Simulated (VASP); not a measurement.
# Bi (Pm-3m) in VASP: a series of runs

The runs below take Bi through single point, with PBEsol.

Everything below comes from runs of VASP 6.6.1. Logs are shortened: lines on timing, memory, paths and dates and some standing lists are left out, and cuts for length are marked.

### 1 The cell of the first run

Symmetry: Pm-3m, No. 221, cubic system. The conventional cell has a = 2.719 Å, b = 2.719 Å, c = 2.719 Å, α = 90.00°, β = 90.00°, γ = 90.00°. Within 3.6 Å of Bi (site symmetry m-3m) lie 6 Bi at 2.72 Å.

This isn't the form of Bi at room conditions, which is rhombohedral.

### 2 Single point, PBEsol (20.10 Å³/atom)

INCAR reads:

```
PREC = Accurate ; ENCUT = 500
EDIFF = 1E-6 ; ISMEAR = -1
SIGMA = 0.05 ; LREAL = False
LASPH = True ; NELM = 120
ALGO = Normal ; ISIF = 2
LWAVE = False ; LCHARG = False
GGA = PS ; NBANDS = 14
GGA_COMPAT = False
```

KPOINTS reads:

```
regular mesh
0
Gamma
  12 12 12
```

POSCAR reads:

```
Bi
1.0
    2.7190128670      0.0000000000      0.0000000000
    0.0000000000      2.7190128670      0.0000000000
    0.0000000000      0.0000000000      2.7190128670
Bi
1
Direct
    0.0000000000      0.0000000000      0.0000000000
```

Potentials or basis: VASP PAW PBE potentials, release 64 (Bi_d).

Started as:

```sh
$ cat potpaw_PBE.64/Bi_d/POTCAR > POTCAR
$ mpirun -np 1 vasp_std > vasp.out
```

OUTCAR:

```text
PREC = Accurate
   ENCUT = 500
   EDIFF = 1E-6
   ISMEAR = -1
   LREAL = False
   LASPH = True
   NELM = 120
   ISIF = 2
   GGA = PS

 ion  position               nearest neighbor table
   1  0.000  0.000  0.000-

  LATTYP: Found a simple cubic cell.
 ALAT       =     2.7190128670

  Lattice vectors:

 A1 = (   2.7190128670,   0.0000000000,   0.0000000000)
 A2 = (   0.0000000000,   2.7190128670,   0.0000000000)
 A3 = (   0.0000000000,   0.0000000000,   2.7190128670)

Analysis of symmetry for initial positions (statically):
=====================================================================
 Subroutine PRICEL returns:
 Original cell was already a primitive cell.

 Routine SETGRP: Setting up the symmetry group for a
 simple cubic supercell.

 Subroutine GETGRP returns: Found 48 space group operations
 (whereof 48 operations were pure point group operations)
 out of a pool of 48 trial point group operations.

The static configuration has the point symmetry O_h .

Analysis of symmetry for dynamics (positions and initial velocities):
=====================================================================
 Subroutine PRICEL returns:
 Original cell was already a primitive cell.

 Routine SETGRP: Setting up the symmetry group for a
 simple cubic supercell.

 Subroutine GETGRP returns: Found 48 space group operations
 (whereof 48 operations were pure point group operations)
 out of a pool of 48 trial point group operations.

The dynamic configuration has the point symmetry O_h .

 Subroutine INISYM returns: Found 48 space group operations
 (whereof 48 operations are pure point group operations),
 and found     1 'primitive' translations

----------------------------------------------------------------------------------------

                                     Primitive cell

  volume of cell :      20.1017

  direct lattice vectors                    reciprocal lattice vectors
     2.719012867  0.000000000  0.000000000     0.367780532  0.000000000  0.000000000
     0.000000000  2.719012867  0.000000000     0.000000000  0.367780532  0.000000000
     0.000000000  0.000000000  2.719012867     0.000000000  0.000000000  0.367780532

  length of vectors
     2.719012867  2.719012867  2.719012867     0.367780532  0.367780532  0.367780532

  position of ions in fractional coordinates (direct lattice)
     0.000000000  0.000000000  0.000000000

  ion indices of the primitive-cell ions
   primitive index   ion index
                 1           1

----------------------------------------------------------------------------------------

 KPOINTS: regular mesh

Automatic generation of k-mesh.
 Grid dimensions read from file:
 generate k-points for:   12   12   12

 Generating k-lattice:

  Cartesian coordinates                     Fractional coordinates (reciprocal lattice)
     0.030648378  0.000000000  0.000000000     0.083333333  0.000000000  0.000000000
     0.000000000  0.030648378  0.000000000     0.000000000  0.083333333  0.000000000
     0.000000000  0.000000000  0.030648378     0.000000000  0.000000000  0.083333333

  Length of vectors
     0.030648378  0.030648378  0.030648378

  Shift w.r.t. Gamma in fractional coordinates (k-lattice)
     0.000000000  0.000000000  0.000000000

 Subroutine IBZKPT returns following result:
 ===========================================

 Found     84 irreducible k-points:

 Following reciprocal coordinates:
            Coordinates               Weight
  0.000000  0.000000  0.000000      1.000000
  0.083333  0.000000  0.000000      6.000000
  0.166667  0.000000  0.000000      6.000000
  0.250000  0.000000  0.000000      6.000000
  0.333333  0.000000  0.000000      6.000000
  0.416667  0.000000  0.000000      6.000000
[... 16 lines left out ...]
  0.333333  0.333333  0.000000     12.000000
  0.416667  0.333333  0.000000     24.000000
 [... further k-points ...]
   k-points           NKPTS =     84   k-points in BZ     NKDIM =     84   number of bands    NBANDS=     14
   number of dos      NEDOS =    301   number of ions     NIONS =      1
   total plane-waves  NPLWV =   8000
   dimension x,y,z NGX =    20 NGY =   20 NGZ =   20
   dimension x,y,z NGXF=    40 NGYF=   40 NGZF=   40
   ions per type =               1
   NGX,Y,Z   is equivalent  to a cutoff of  12.23, 12.23, 12.23 a.u.
   NGXF,Y,Z  is equivalent  to a cutoff of  24.46, 24.46, 24.46 a.u.
 SYSTEM =  unknown system
   PREC   = accura    normal or accurate (medium, high low for compatibility)
   ISTART =      0    job   : 0-new  1-cont  2-samecut
   ICHARG =      2    charge: 1-file 2-atom 10-const
   ISPIN  =      1    spin polarized calculation?
   LNONCOLLINEAR =      F non collinear calculations
   LSORBIT =      F    spin-orbit coupling
   LASPH  =      T    aspherical Exc in radial PAW
   ENCUT  =  500.0 eV  36.75 Ry    6.06 a.u.   4.96  4.96  4.96*2*pi/ulx,y,z
   NELM   =    120;   NELMIN=  2; NELMDL= -5     # of ELM steps
   EDIFF  = 0.1E-05   stopping-criterion for ELM
   LREAL  =      F    real-space projection
   EDIFFG = 0.1E-04   stopping-criterion for IOM
   NSW    =      0    number of steps for IOM
   IBRION =     -1    ionic relax: 0-MD 1-quasi-New 2-CG
   NFREE  =      0    steps in history (QN), initial steepest desc. (CG)
   ISIF   =      2    stress and relaxation
   ISYM   =      2    0-nonsym 1-usesym 2-fastsym
   POTIM  = 0.5000    time-step for ionic-motion
   TEBEG  =    0.0;   TEEND  =   0.0 temperature during run
   PSTRESS=    0.0 pullay stress
   NELECT =      15.0000    total number of electrons
   NUPDOWN=      -1.0000    fix difference up-down
   EMIN   =  10.00;   EMAX   =-10.00  energy-range for DOS
   EFERMI =   0.00;   METHOD = LEGACY
   ISMEAR =    -1;   SIGMA  =   0.05  broadening in eV -4-tet -1-fermi 0-gaus
   EFERMI_NEDOS =   21; number of points for ismear=-14 and -15
   IALGO  =     38    algorithm
   IMIX   =      4    mixing-type and parameters
     AMIX     =   0.40;   BMIX     =  1.00
     AMIX_MAG =   1.60;   BMIX_MAG =  1.00
  volume/ion in A,a.u.               =      20.10       135.65
  Fermi-wavevector in a.u.,A,eV,Ry     =   1.484889  2.806033 29.999422  2.204895
  Thomas-Fermi vector in A             =   2.598369
   LORBIT       =      0    0 simple, 1 ext, 2 COOP (PROOUT), +10 PAW based schemes
   GGA     = PS    functional components
   LHFCALC =     F    Hartree Fock is set to
   AEXX    =    0.0000 exact exchange contribution
   IVDW    =     0    specifies the selected vdW correction
   LEPSILON=     F    determine dielectric tensor
   LRPA    =     F    only Hartree local field effects (RPA)
 non-spin polarized calculation
  energy-cutoff  :      500.00
  volume of cell :       20.10
 maximum number of plane-waves:       536
 NGX is ok and might be reduce to    20

 number of electron      14.9999994 magnetization

 Free energy of the ion-electron system (eV)
  ---------------------------------------------------
  ext. energy  EPLUGINS =         0.00000000
  ---------------------------------------------------
  free energy    TOTEN  =        -1.97901121 eV

  energy without entropy =       -1.97489592  energy(sigma->0) =       -1.97695356

 E-fermi :  15.0698     XC(G=0): -12.5816

 val. band max:       15.0684617132   @ k =   0.3333   0.2500   0.2500
 cond. band min:      15.1202533020   @ k =   0.1667   0.1667   0.0000
 fundamental gap:      0.0517915888
 Fermi energy:        15.0697605715

 k-point     1 :       0.0000    0.0000    0.0000
  band No.  band energies     occupation
      1     -10.1771      2.00000
      2     -10.1771      2.00000
      3      -8.5892      2.00000
      4      -8.5892      2.00000
      5      -8.5892      2.00000
      6      -3.5769      2.00000
      7      18.8928      0.00000
      8      18.8928      0.00000
      9      18.8928      0.00000
     10      24.1394      0.00000
     11      24.6990      0.00000
     12      24.6990      0.00000
     13      33.2053      0.00000
     14      33.2053      0.00000

 k-point     2 :       0.0833    0.0000    0.0000
  band No.  band energies     occupation
      1     -10.1708      2.00000
      2     -10.1044      2.00000
      3      -8.6197      2.00000
      4      -8.6197      2.00000
      5      -8.5866      2.00000
      6      -3.4191      2.00000
      7      17.2625      0.00000
      8      19.0916      0.00000
      9      19.0916      0.00000
     10      24.3875      0.00000
     11      24.6728      0.00000
     12      26.2596      0.00000
     13      32.7674      0.00000
     14      33.2152      0.00000

 k-point     3 :       0.1667    0.0000    0.0000
  band No.  band energies     occupation
      1     -10.1537      2.00000
      2      -9.9083      2.00000
      3      -8.7023      2.00000
      4      -8.7023      2.00000
      5      -8.5797      2.00000
      6      -2.9375      2.00000
      7      14.4244      2.00000
      8      19.6653      0.00000
      9      19.6653      0.00000
     10      24.5083      0.00000
     11      24.5958      0.00000
     12      29.4784      0.00000
     13      31.8245      0.00000
     14      33.1161      0.00000
[... 324 lines left out ...]
 k-point    23 :       0.3333    0.3333    0.0000
  band No.  band energies     occupation
      1      -9.7365      2.00000
      2      -9.3856      2.00000
      3      -8.8879      2.00000
      4      -8.8777      2.00000
      5      -8.7231      2.00000
      6       1.4435      2.00000
      7      10.6211      2.00000
      8      11.6938      2.00000
      9      20.1072      0.00000
     10      24.6810      0.00000
     11      25.7935      0.00000
     12      28.4822      0.00000
     13      31.7918      0.00000
     14      34.0126      0.00000

 k-point    24 :       0.4167    0.3333    0.0000
  band No.  band energies     occupation
      1      -9.6941      2.00000
      2      -9.4918      2.00000
      3      -8.9589      2.00000
      4      -8.8730      2.00000
      5      -8.5118      2.00000
      6       2.6920      2.00000
      7       8.7473      2.00000
      8      12.1947      2.00000
      9      18.4983      0.00000
     10      25.9028      0.00000
     11      26.1375      0.00000
     12      27.9629      0.00000
     13      30.7421      0.00000
     14      34.6241      0.00000

 [... further k-points ...]

------------------------ aborting loop because EDIFF is reached ----------------------------------------

  FORCE on cell =-STRESS in cart. coord.  units (eV):
  Direction    XX          YY          ZZ          XY          YZ          ZX
  --------------------------------------------------------------------------------------
  -------------------------------------------------------------------------------------
  Total       11.1087839     11.1087839     11.1087839     -0.0000000      0.0000000      0.0000000
  in kB      885.4077383    885.4077383    885.4077383     -0.0000000      0.0000000      0.0000000
  external PRESSURE =     885.4077383 kB  Pullay stress =       0.0000000 kB

 VOLUME and BASIS-vectors are now :
 -----------------------------------------------------------------------------
  energy-cutoff  :      500.00
  volume of cell :       20.10
      direct lattice vectors                 reciprocal lattice vectors
     2.719012867  0.000000000  0.000000000     0.367780532  0.000000000  0.000000000
     0.000000000  2.719012867  0.000000000     0.000000000  0.367780532  0.000000000
     0.000000000  0.000000000  2.719012867     0.000000000  0.000000000  0.367780532

 POSITION                                       TOTAL-FORCE (eV/Angst)
 -----------------------------------------------------------------------------------
      0.00000      0.00000      0.00000         0.000000      0.000000      0.000000
 -----------------------------------------------------------------------------------
    total drift:                                0.000000      0.000000      0.000000

  FREE ENERGIE OF THE ION-ELECTRON SYSTEM (eV)
  ---------------------------------------------------
  free  energy   TOTEN  =        -1.9790112065 eV

  energy  without entropy=       -1.9748959222  energy(sigma->0) =       -1.97695356
```

Wall time 19 s (1 thread of Intel Xeon 8481C, shared host); peak memory 0.13 GiB.

What came out:

```
Free energy            : -1.9790 eV
Pressure               : 88.5 GPa
Band gap on the k mesh : zero (an odd number of electrons rules out a gap without spin polarisation)
```

Levels at points of the mesh, in eV from the Fermi level:
```tsv
k point	band 4	band 5	band 6	band 7	band 8	band 9	band 10	band 11	band 12	band 13
(0.00, 0.00, 0.00)	-23.66	-23.66	-18.65	3.82	3.82	3.82	9.07	9.63	9.63	18.14
(0.50, 0.00, 0.00)	-24.10	-23.62	-13.93	-9.68	7.91	7.91	9.12	9.88	14.50	14.77
(0.50, 0.50, 0.00)	-24.04	-23.19	-9.38	-6.28	-6.28	0.85	12.07	12.07	13.58	15.20
(0.50, 0.50, 0.50)	-23.16	-23.16	-4.35	-2.87	-2.87	-2.87	3.79	5.12	5.12	5.12
```

Caveat: the cell stands under pressure; the PAW data sets were made with another functional, which shifts forces and pressure a little; spin-orbit coupling is left out, which moves the levels of the heavy elements.

### 3 Single point, PBEsol (33.50 Å³/atom)

This run uses another cell than the first one, of 33.50 Å³/atom.

INCAR reads:

```
ALGO = Normal
EDIFF = 1E-6
ENCUT = 500
GGA = PS
GGA_COMPAT = F
ISIF = 2
ISMEAR = -1
LASPH = T
LCHARG = F
LREAL = F
LWAVE = F
NBANDS = 14
NELM = 120
PREC = Accurate
SIGMA = 0.05
```

KPOINTS reads:

```
k-points
0
Gamma
  12 12 12
```

POSCAR reads:

```
Bi
1.0
    3.2237462204      0.0000000000      0.0000000000
    0.0000000000      3.2237462204      0.0000000000
    0.0000000000      0.0000000000      3.2237462204
Bi
1
Direct
    0.0000000000      0.0000000000      0.0000000000
```

Potentials or basis: VASP PAW PBE potentials, release 64 (Bi_d).

Started as:

```sh
$ cat potpaw_PBE.64/Bi_d/POTCAR > POTCAR
$ mpirun -np 1 vasp_std > vasp.out
```

Run time: 14 s. Hardware: 1 thread of Intel Xeon (Emerald Rapids), shared host; peak memory 0.16 GiB.

The run converged. Its results:

| Item | Value |
| --- | --- |
| Free energy | -4.2695 eV |
| Pressure | 0.0 GPa |
| Band gap on the k mesh | zero (an odd number of electrons rules out a gap without spin polarisation) |

Levels at points of the mesh, in eV from the Fermi level:
| k point | band 4 | band 5 | band 6 | band 7 | band 8 | band 9 | band 10 | band 11 | band 12 | band 13 |
| --- | --- | --- | --- | --- | --- | --- | --- | --- | --- | --- |
| (0.00, 0.00, 0.00) | -22.61 | -22.61 | -13.35 | 3.16 | 3.16 | 3.16 | 6.32 | 7.85 | 7.85 | 16.99 |
| (0.50, 0.00, 0.00) | -22.68 | -22.61 | -11.37 | -5.18 | 5.11 | 5.11 | 9.66 | 10.06 | 10.30 | 10.46 |
| (0.50, 0.50, 0.00) | -22.70 | -22.49 | -9.42 | -3.26 | -3.26 | 2.58 | 7.16 | 11.95 | 11.95 | 13.42 |
| (0.50, 0.50, 0.50) | -22.48 | -22.48 | -7.42 | -1.45 | -1.45 | -1.45 | 5.31 | 5.31 | 5.31 | 6.22 |

Caveat: the PAW data sets were made with another functional, which shifts forces and pressure a little; spin-orbit coupling is left out, which moves the levels of the heavy elements.

### 4 Single point, PBEsol

This run uses another cell than the first one, of 26.80 Å³/atom.

INCAR reads:

```
PREC = Accurate
ENCUT = 500
EDIFF = 1E-6
ISMEAR = -1
SIGMA = 0.05
LREAL = F
LASPH = T
NELM = 120
ALGO = Normal
ISIF = 2
LWAVE = F
LCHARG = F
GGA = PS
NBANDS = 14
GGA_COMPAT = F
```

KPOINTS reads:

```
Automatic mesh
0
Gamma
  12 12 12
  0.5 0.5 0.5
```

POSCAR reads:

```
Bi
1.0
    2.9926608918      0.0000000000      0.0000000000
    0.0000000000      2.9926608918      0.0000000000
    0.0000000000      0.0000000000      2.9926608918
Bi
1
Direct
    0.0000000000      0.0000000000      0.0000000000
```

Started as:

```sh
$ cat potpaw_PBE.64/Bi_d/POTCAR > POTCAR
$ mpirun -np 1 vasp_std > vasp.out
```

Wall time 9.4 s (1 thread of Intel Xeon 8481C, shared host); peak memory 0.14 GiB.

The run converged. Its results:

* Free energy: -3.9533 eV
* Pressure: 19.7 GPa
* Band gap on the k mesh: zero (an odd number of electrons rules out a gap without spin polarisation)

Levels at points of the mesh, in eV from the Fermi level:
```csv
k point,band 5,band 6,band 7,band 8,band 9,band 10,band 11,band 12
"(0.04, 0.04, 0.04)",-22.66,-14.90,3.39,3.50,3.50,8.40,9.19,9.19
```

Caveat: the cell stands under pressure; the PAW data sets were made with another functional, which shifts forces and pressure a little; spin-orbit coupling is left out, which moves the levels of the heavy elements.

### 5 Summary

| cell | k mesh | gap on the mesh (eV) | pressure (GPa) |
| --- | --- | --- | --- |
| a = 2.719 Å, 1 atom | 12 × 12 × 12 | none | 88.5 |
| a = 3.224 Å, 1 atom | 12 × 12 × 12 | none | 0.0 |
| a = 2.993 Å, 1 atom | 12 × 12 × 12, shifted | none | 19.7 |

Alike in all rows: task single point; level PBEsol; potentials or basis VASP PAW PBE potentials, release 64 (Bi_d); no spin polarisation; cutoff (eV) 500; smearing fermi-dirac 0.05 eV.

Caveats: the PAW data sets were made with another functional, which shifts forces and pressure a little; spin-orbit coupling is left out, which moves the levels of the heavy elements; the cell stands under pressure (at least some runs).

Absolute energies hang on the potentials; compare differences alone.

The gap in the log of VASP goes by the Fermi energy; the results here count the filled bands.